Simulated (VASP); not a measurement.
A run of VASP 6.6.1:

The input INCAR:

```
ALGO = Normal ; EDIFF = 1E-8
ENCUT = 520 ; GGA = PE
ISIF = 2 ; ISMEAR = -1
LASPH = T ; LCHARG = F
LEFG = T ; LREAL = F
LWAVE = F ; NBANDS = 18
NELM = 100 ; PREC = Accurate
SIGMA = 0.05
```

The input KPOINTS:

```
k-points
0
Gamma
  15 15 15
```

File POSCAR:

```
Lu
1.0
    0.0000000000      2.4205408283      2.4205408283
    2.4205408283      0.0000000000      2.4205408283
    2.4205408283      2.4205408283      0.0000000000
Lu
1
Direct
    0.0000000000      0.0000000000      0.0000000000
```

Potentials or basis: VASP PAW PBE potentials, release 64 (Lu).

Run with:

```sh
$ cat potpaw_PBE.64/Lu/POTCAR > POTCAR
$ mpirun -np 1 vasp_std > vasp.out
```

Hardware: 1 thread of AMD EPYC 9R45 96-Core Processor (Zen 5) (shared host).

Q: Estimate the wall time of this run.

A: Wall time 47 s on 1 thread of AMD EPYC 9R45 96-Core Processor (Zen 5), on a shared host, peak memory 0.18 GiB. Counts: scf iterations 14, k points 120.
